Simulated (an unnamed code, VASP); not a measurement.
**One calculation of TiSi2, two programs**

INCAR

```
PREC = Accurate
ENCUT = 400
EDIFF = 1E-8
ISMEAR = -1
SIGMA = 0.08
LREAL = False
LASPH = True
NELM = 120
ALGO = Normal
ISIF = 2
LWAVE = False
LCHARG = False
GGA = PS
LEFG = True
NBANDS = 29
GGA_COMPAT = False
```

The input KPOINTS:

```
Automatic mesh
0
Gamma
  8 8 8
```

The input POSCAR:

```
TiSi2
1.0
    0.0000000000      3.9944600000      4.2615000000
    2.3149050000      0.0000000000      4.2615000000
    2.3149050000      3.9944600000      0.0000000000
Ti Si
2 4
Direct
    0.7500000000      0.7500000000      0.7500000000
    0.5000000000      0.5000000000      0.5000000000
    0.0830000000      0.4170000000      0.0830000000
    0.4170000000      0.0830000000      0.4170000000
    0.1670000000      0.8330000000      0.1670000000
    0.8330000000      0.1670000000      0.8330000000
```

Input for the unnamed code:

```yaml
crystal:
  lattice:
    - [0.0, 3.99446, 4.2615]
    - [2.314905, 0.0, 4.2615]
    - [2.314905, 3.99446, 0.0]
  atoms:
    - { symbol: Ti, position: [0.75, 0.75, 0.75] }
    - { symbol: Ti, position: [0.5, 0.5, 0.5] }
    - { symbol: Si, position: [0.083, 0.417, 0.083] }
    - { symbol: Si, position: [0.417, 0.083, 0.417] }
    - { symbol: Si, position: [0.167, 0.833, 0.167] }
    - { symbol: Si, position: [0.833, 0.167, 0.833] }
kpoints:
  mp_grid: { grid: [8, 8, 8] }
scf:
  occupations: { method: fermi_dirac, width: 0.08 }
hamiltonian:
  xc: pbesol
  pseudopotentials: { kind: paw }
output:
  forces: true
  stress: true
  eigenvalues: true
  efg: { contact_densities: true }
```

Change from the starting cell: equal xx and yy strain of -3 %, PAW files.

Alike in both runs: task electric field gradients; functional PBEsol; k mesh 8 × 8 × 8; occupations fermi-dirac, width 0.08 eV; no spin polarisation.

|  | VASP | unnamed code |
| --- | --- | --- |
| version | VASP 6.6.1 | unnamed code |
| potentials or method | VASP PAW PBE potentials, release 64 (Ti_sv, Si) | PAW with the unnamed code's default frozen-core files, scalar-relativistic |
| plane-wave cutoff (eV) | 400 | 420 |
| valence electrons in the cell | 40 | 40 |

```tsv
	VASP	unnamed code	unnamed code less VASP
pressure (GPa)	7.6	7.7	+0.12
traceless stress, the component that is largest in VASP (GPa)	-6.51	-6.57	-0.055
rms of the force components (eV/Å)	0.113	0.113	-0.0003
size of Vzz on the site where it differs most (V/Å²)	9.6	10.4	+0.83
```

VASP's potentials were made for PBE, not for PBEsol. Atom by atom the forces differ by 0.000 eV/Å (rms over components).

Run times:

- unnamed code: 5.3 s of wall time on 2 threads of an Arm Neoverse V2, started by `dft run input.yaml --threads 2 --pin off --max-ram 8192MiB --backend cpu --events-out ev --progress --plain --runs-dir out`.

Each time is that of a single run on a shared host, so it is rough. A run may also have computed things that aren't shown. The unnamed code was a development build.
